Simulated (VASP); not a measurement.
# CoSn (P6/mmm) in VASP: further runs

The runs below take CoSn through single point, with PBEsol.

All numbers are computed with VASP 6.6.1; they aren't measurements. Logs are shortened: lines on timing, memory, paths and dates and some standing lists are left out, and cuts for length are marked.

**1. The cell of the first run**

It takes space group P6/mmm (No. 191, hexagonal). Conventional cell: a = 5.429 Å, b = 5.429 Å, c = 4.335 Å, α = 90.00°, β = 90.00°, γ = 120.00°. Co (site symmetry mmm) has 6 Sn at 2.67 to 2.71 Å and 4 Co at 2.71 Å within 3.5 Å. Sn (site symmetry -6m2) has 6 Co at 2.67 Å and 3 Sn at 3.13 Å within 3.5 Å. Sn (site symmetry 6/mmm) has 6 Co at 2.71 Å within 3.6 Å.

**2. Single point, PBEsol (equal strain along all axes, cell held: +4.0 %)**

INCAR

```
ALGO = Fast
EDIFF = 1E-7
ENCUT = 520
GGA = PS
ISIF = 2
ISMEAR = 0
LASPH = T
LCHARG = F
LREAL = F
LWAVE = F
NBANDS = 44
NELM = 100
PREC = Accurate
SIGMA = 0.1
```

KPOINTS

```
k-points
0
Gamma
  12 12 8
```

POSCAR

```
CoSn
1.0
    5.4285044449      0.0000000000      0.0000000000
   -2.7142522225      4.7012227539      0.0000000000
    0.0000000000      0.0000000000      4.3352107612
Co Sn
3 3
Direct
    0.0000000000      0.5000000000      0.0000000000
    0.5000000000      0.5000000000      0.0000000000
    0.5000000000      0.0000000000      0.0000000000
    0.6666666667      0.3333333333      0.5000000000
    0.3333333333      0.6666666667      0.5000000000
    0.0000000000      0.0000000000      0.0000000000
```

Potentials or basis: VASP PAW PBE potentials, release 64 (Co, Sn_d).

Run with:

```
$ cat potpaw_PBE.64/Co/POTCAR potpaw_PBE.64/Sn_d/POTCAR > POTCAR
$ mpirun -np 1 vasp_std > vasp.out
```

OUTCAR:

```text
EDIFF = 1E-7
   ENCUT = 520
   GGA = PS
   ISIF = 2
   ISMEAR = 0
   LASPH = T
   LREAL = F
   NELM = 100
   PREC = Accurate

 ion  position               nearest neighbor table
   1  0.000  0.500  0.000-   4 2.67   5 2.67   4 2.67   5 2.67   2 2.71   2 2.71   3 2.71   3 2.71
                             6 2.71   6 2.71
   2  0.500  0.500  0.000-   4 2.67   5 2.67   4 2.67   5 2.67   1 2.71   1 2.71   6 2.71   6 2.71
                             3 2.71   3 2.71
   3  0.500  0.000  0.000-   4 2.67   5 2.67   4 2.67   5 2.67   6 2.71   6 2.71   1 2.71   1 2.71
                             2 2.71   2 2.71
   4  0.667  0.333  0.500-   1 2.67   1 2.67   3 2.67   3 2.67   2 2.67   2 2.67   5 3.13   5 3.13
                             5 3.13
   5  0.333  0.667  0.500-   1 2.67   1 2.67   3 2.67   3 2.67   2 2.67   2 2.67   4 3.13   4 3.13
                             4 3.13
   6  0.000  0.000  0.000-   3 2.71   3 2.71   2 2.71   2 2.71   1 2.71   1 2.71

  LATTYP: Found a hexagonal cell.
 ALAT       =     5.4285044449
 C/A-ratio  =     0.7986013100

  Lattice vectors:

 A1 = (   5.4285044449,   0.0000000000,   0.0000000000)
 A2 = (  -2.7142522225,   4.7012227539,   0.0000000000)
 A3 = (   0.0000000000,   0.0000000000,   4.3352107612)

Analysis of symmetry for initial positions (statically):
=====================================================================
 Subroutine PRICEL returns:
 Original cell was already a primitive cell.

 Routine SETGRP: Setting up the symmetry group for a
 hexagonal supercell.

 Subroutine GETGRP returns: Found 24 space group operations
 (whereof 24 operations were pure point group operations)
 out of a pool of 24 trial point group operations.

The static configuration has the point symmetry D_6h.

Analysis of symmetry for dynamics (positions and initial velocities):
=====================================================================
 Subroutine PRICEL returns:
 Original cell was already a primitive cell.

 Routine SETGRP: Setting up the symmetry group for a
 hexagonal supercell.

 Subroutine GETGRP returns: Found 24 space group operations
 (whereof 24 operations were pure point group operations)
 out of a pool of 24 trial point group operations.

The dynamic configuration has the point symmetry D_6h.

 Subroutine INISYM returns: Found 24 space group operations
 (whereof 24 operations are pure point group operations),
 and found     1 'primitive' translations

----------------------------------------------------------------------------------------

                                     Primitive cell

  volume of cell :     110.6372

  direct lattice vectors                    reciprocal lattice vectors
     5.428504445  0.000000000  0.000000000     0.184212799  0.106355309  0.000000000
    -2.714252222  4.701222754  0.000000000     0.000000000  0.212710619  0.000000000
     0.000000000  0.000000000  4.335210761     0.000000000  0.000000000  0.230669293

  length of vectors
     5.428504445  5.428504445  4.335210761     0.212710619  0.212710619  0.230669293

  position of ions in fractional coordinates (direct lattice)
     0.000000000  0.500000000  0.000000000
     0.500000000  0.500000000  0.000000000
     0.500000000  0.000000000  0.000000000
     0.666666667  0.333333333  0.500000000
     0.333333333  0.666666667  0.500000000
     0.000000000  0.000000000  0.000000000

  ion indices of the primitive-cell ions
   primitive index   ion index
                 1           1
                 2           2
                 3           3
                 4           4
                 5           5
                 6           6

----------------------------------------------------------------------------------------

 KPOINTS: k-points

Automatic generation of k-mesh.
 Grid dimensions read from file:
 generate k-points for:   12   12    8

 Generating k-lattice:

  Cartesian coordinates                     Fractional coordinates (reciprocal lattice)
     0.015351067  0.008862942  0.000000000     0.083333333  0.000000000  0.000000000
     0.000000000  0.017725885  0.000000000     0.000000000  0.083333333  0.000000000
     0.000000000  0.000000000  0.028833662     0.000000000  0.000000000  0.125000000

  Length of vectors
     0.017725885  0.017725885  0.028833662

  Shift w.r.t. Gamma in fractional coordinates (k-lattice)
     0.000000000  0.000000000  0.000000000

 Subroutine IBZKPT returns following result:
 ===========================================

 Found     95 irreducible k-points:

 Following reciprocal coordinates:
            Coordinates               Weight
  0.000000  0.000000  0.000000      1.000000
  0.083333  0.000000  0.000000      6.000000
  0.166667  0.000000  0.000000      6.000000
  0.250000  0.000000  0.000000      6.000000
  0.333333 -0.000000  0.000000      6.000000
  0.416667  0.000000  0.000000      6.000000
[... 16 lines left out ...]
  0.250000  0.000000  0.125000     12.000000
  0.333333 -0.000000  0.125000     12.000000
 [... further k-points ...]
   k-points           NKPTS =     95   k-points in BZ     NKDIM =     95   number of bands    NBANDS=     44
   number of dos      NEDOS =    301   number of ions     NIONS =      6
   total plane-waves  NPLWV =  51200
   dimension x,y,z NGX =    40 NGY =   40 NGZ =   32
   dimension x,y,z NGXF=    80 NGYF=   80 NGZF=   64
   ions per type =               3   3
   NGX,Y,Z   is equivalent  to a cutoff of  12.25, 12.25, 12.27 a.u.
   NGXF,Y,Z  is equivalent  to a cutoff of  24.50, 24.50, 24.54 a.u.
 SYSTEM =  unknown system
   PREC   = accura    normal or accurate (medium, high low for compatibility)
   ISTART =      0    job   : 0-new  1-cont  2-samecut
   ICHARG =      2    charge: 1-file 2-atom 10-const
   ISPIN  =      1    spin polarized calculation?
   LNONCOLLINEAR =      F non collinear calculations
   LSORBIT =      F    spin-orbit coupling
   LASPH  =      T    aspherical Exc in radial PAW
   ENCUT  =  520.0 eV  38.22 Ry    6.18 a.u.  10.09 10.09  8.06*2*pi/ulx,y,z
   NELM   =    100;   NELMIN=  2; NELMDL= -5     # of ELM steps
   EDIFF  = 0.1E-06   stopping-criterion for ELM
   LREAL  =      F    real-space projection
   EDIFFG = 0.1E-05   stopping-criterion for IOM
   NSW    =      0    number of steps for IOM
   IBRION =     -1    ionic relax: 0-MD 1-quasi-New 2-CG
   NFREE  =      0    steps in history (QN), initial steepest desc. (CG)
   ISIF   =      2    stress and relaxation
   ISYM   =      2    0-nonsym 1-usesym 2-fastsym
   POTIM  = 0.5000    time-step for ionic-motion
   TEBEG  =    0.0;   TEEND  =   0.0 temperature during run
   PSTRESS=    0.0 pullay stress
   NELECT =      69.0000    total number of electrons
   NUPDOWN=      -1.0000    fix difference up-down
   EMIN   =  10.00;   EMAX   =-10.00  energy-range for DOS
   EFERMI =   0.00;   METHOD = LEGACY
   ISMEAR =     0;   SIGMA  =   0.10  broadening in eV -4-tet -1-fermi 0-gaus
   EFERMI_NEDOS =   21; number of points for ismear=-14 and -15
   IALGO  =     68    algorithm
   IMIX   =      4    mixing-type and parameters
     AMIX     =   0.40;   BMIX     =  1.00
     AMIX_MAG =   1.60;   BMIX_MAG =  1.00
  volume/ion in A,a.u.               =      18.44       124.44
  Fermi-wavevector in a.u.,A,eV,Ry     =   1.398699  2.643157 26.617860  1.956358
  Thomas-Fermi vector in A             =   2.521831
   LORBIT       =      0    0 simple, 1 ext, 2 COOP (PROOUT), +10 PAW based schemes
   GGA     = PS    functional components
   LHFCALC =     F    Hartree Fock is set to
   AEXX    =    0.0000 exact exchange contribution
   IVDW    =     0    specifies the selected vdW correction
   LEPSILON=     F    determine dielectric tensor
   LRPA    =     F    only Hartree local field effects (RPA)
 non-spin polarized calculation
 RMM-DIIS sequential band-by-band and
 Gauss-broadening in eV      SIGMA  =   0.10
  energy-cutoff  :      520.00
  volume of cell :      110.64
 maximum number of plane-waves:      3004
   NGX = 21   NGY = 21   NGZ = 17

 number of electron      68.9999991 magnetization

 Free energy of the ion-electron system (eV)
  ---------------------------------------------------
  ext. energy  EPLUGINS =         0.00000000
  ---------------------------------------------------
  free energy    TOTEN  =       -36.42737892 eV

  energy without entropy =      -36.41259310  energy(sigma->0) =      -36.41998601

 E-fermi :   8.6076     XC(G=0): -11.4799

 val. band max:        8.5828794497   @ k =   0.3333  -0.0000   0.1250
 cond. band min:       8.6360687197   @ k =   0.2500   0.0000   0.0000
 fundamental gap:      0.0531892701
 Fermi energy:         8.6075536484

 k-point     1 :       0.0000    0.0000    0.0000
  band No.  band energies     occupation
      1     -12.7625      2.00000
      2     -12.6578      2.00000
      3     -12.6578      2.00000
      4     -12.5966      2.00000
      5     -12.5965      2.00000
      6     -12.5012      2.00000
[... 36 lines left out ...]
     43      13.9460      0.00000
     44      14.9035      0.00000

 k-point     2 :       0.0833    0.0000    0.0000
  band No.  band energies     occupation
      1     -12.7622      2.00000
      2     -12.6580      2.00000
      3     -12.6577      2.00000
      4     -12.6011      2.00000
      5     -12.5988      2.00000
      6     -12.5114      2.00000
[... 36 lines left out ...]
     43      13.8260      0.00000
     44      14.0236      0.00000

 k-point     3 :       0.1667    0.0000    0.0000
  band No.  band energies     occupation
      1     -12.7613      2.00000
      2     -12.6586      2.00000
      3     -12.6575      2.00000
      4     -12.6119      2.00000
      5     -12.6052      2.00000
      6     -12.5208      2.00000
[... 976 lines left out ...]
     43      12.9882      0.00000
     44      14.7824      0.00000

 k-point    24 :       0.3333   -0.0000    0.1250
  band No.  band energies     occupation
      1     -12.7575      2.00000
      2     -12.6625      2.00000
      3     -12.6571      2.00000
      4     -12.6317      2.00000
      5     -12.6209      2.00000
      6     -12.5271      2.00000
[... 36 lines left out ...]
     43      13.1563      0.00000
     44      14.5113      0.00000

 [... further k-points ...]

------------------------ aborting loop because EDIFF is reached ----------------------------------------

  FORCE on cell =-STRESS in cart. coord.  units (eV):
  Direction    XX          YY          ZZ          XY          YZ          ZX
  --------------------------------------------------------------------------------------
  -------------------------------------------------------------------------------------
  Total       -8.8943725     -8.8943725     -8.9615768      0.0000000      0.0000000     -0.0000000
  in kB     -128.8026066   -128.8026067   -129.7758167      0.0000000      0.0000000     -0.0000000
  external PRESSURE =    -129.1270100 kB  Pullay stress =       0.0000000 kB

 VOLUME and BASIS-vectors are now :
 -----------------------------------------------------------------------------
  energy-cutoff  :      520.00
  volume of cell :      110.64
      direct lattice vectors                 reciprocal lattice vectors
     5.428504445  0.000000000  0.000000000     0.184212799  0.106355309  0.000000000
    -2.714252222  4.701222754  0.000000000     0.000000000  0.212710619  0.000000000
     0.000000000  0.000000000  4.335210761     0.000000000  0.000000000  0.230669293

 POSITION                                       TOTAL-FORCE (eV/Angst)
 -----------------------------------------------------------------------------------
     -1.35713      2.35061      0.00000         0.000000      0.000000      0.000000
      1.35713      2.35061      0.00000         0.000000      0.000000      0.000000
      2.71425      0.00000      0.00000         0.000000      0.000000      0.000000
      2.71425      1.56707      2.16761        -0.000000      0.000000      0.000000
     -0.00000      3.13415      2.16761         0.000000     -0.000000     -0.000000
      0.00000      0.00000      0.00000         0.000000      0.000000      0.000000
 -----------------------------------------------------------------------------------
    total drift:                               -0.000000      0.000000     -0.000000

  FREE ENERGIE OF THE ION-ELECTRON SYSTEM (eV)
  ---------------------------------------------------
  free  energy   TOTEN  =       -36.4273789163 eV

  energy  without entropy=      -36.4125930999  energy(sigma->0) =      -36.41998601
```

Wall time 9.2 min (1 thread of AMD EPYC 9755, shared host); peak memory 0.44 GiB.

Results:

* Free energy: -36.4274 eV
* Pressure: -12.9 GPa
* Band gap on the k mesh: zero (an odd number of electrons rules out a gap without spin polarisation)

Caveat: the cell differs from its parent crystal (equal strain along all axes, cell held: +4.0 %); the cell stands under tension; the PAW data sets were made with another functional, which shifts forces and pressure a little; spin-orbit coupling is left out, which moves the levels of the heavy elements; the run has no spin polarisation.

**3. Single point, PBEsol (equal strain along all axes, cell held: +6.0 %)**

INCAR

```
SYSTEM = CoSn
PREC     = Accurate       ! precision mode
ENCUT    = 520            ! plane-wave cutoff, eV
EDIFF    = 1E-6           ! SCF threshold, eV
ISMEAR   = 0              ! smearing method
SIGMA    = 0.1            ! smearing width, eV
LREAL    = .FALSE.        ! projectors in reciprocal space
LASPH    = .TRUE.         ! aspherical terms in the spheres
NELM     = 80             ! most SCF steps
ALGO     = Fast           ! electronic algorithm
ISIF     = 2              ! what is computed and relaxed
LWAVE    = .FALSE.        ! write WAVECAR
LCHARG   = .FALSE.        ! write CHGCAR
GGA      = PS             ! functional
NBANDS   = 44             ! bands
```

KPOINTS

```
regular mesh
0
G
  12 12 8
  0 0 0
```

POSCAR: that of step 2 with these lines changed.

```diff
@@ -2,5 +2,5 @@
 1.0
-    5.4285044449      0.0000000000      0.0000000000
-   -2.7142522225      4.7012227539      0.0000000000
-    0.0000000000      0.0000000000      4.3352107612
+    5.5328987612      0.0000000000      0.0000000000
+   -2.7664493806      4.7916308837      0.0000000000
+    0.0000000000      0.0000000000      4.4185801989
 Co Sn
```

Potentials or basis: VASP PAW PBE potentials, release 64 (Co, Sn_d).

Run with:

```
$ cat potpaw_PBE.64/Co/POTCAR potpaw_PBE.64/Sn_d/POTCAR > POTCAR
$ mpirun -np 1 vasp_std > vasp.out
```

Wall time 11 min (1 thread of AMD EPYC 9755, shared host); peak memory 0.48 GiB.

Results (log left out):

```yaml
Free_energy: -35.8240 eV
Pressure: -16.7 GPa
Band_gap_on_the_k_mesh: zero (an odd number of electrons rules out a gap without spin polarisation)
```

Stress tensor (GPa, compression positive):
```
-16.66   0.00   0.00
  0.00 -16.66   0.00
  0.00   0.00 -16.75
```

Levels at points of the mesh, in eV from the Fermi level:
```
           k point  band 31  band 32  band 33  band 34  band 35  band 36  band 37  band 38
(0.00, 0.00, 0.00)    -0.36    -0.34    -0.33    -0.33     0.32     0.38     1.11     1.11
(0.50, 0.00, 0.00)    -0.54    -0.34    -0.34     0.58     0.88     1.22     1.58     1.78
(0.00, 0.00, 0.50)    -0.79    -0.40    -0.40    -0.38    -0.33    -0.33    -0.06     0.38
(0.50, 0.00, 0.50)    -0.80    -0.58    -0.39    -0.33    -0.33    -0.16     0.40     1.01
```

Caveat: the cell differs from its parent crystal (equal strain along all axes, cell held: +6.0 %); the cell stands under tension; the PAW data sets were made with another functional, which shifts forces and pressure a little; spin-orbit coupling is left out, which moves the levels of the heavy elements; the run has no spin polarisation. Spin polarisation is off, so any magnetic state and its effect on volume and gap are missing.

The gap in the log of VASP goes by the Fermi energy; the results here count the filled bands.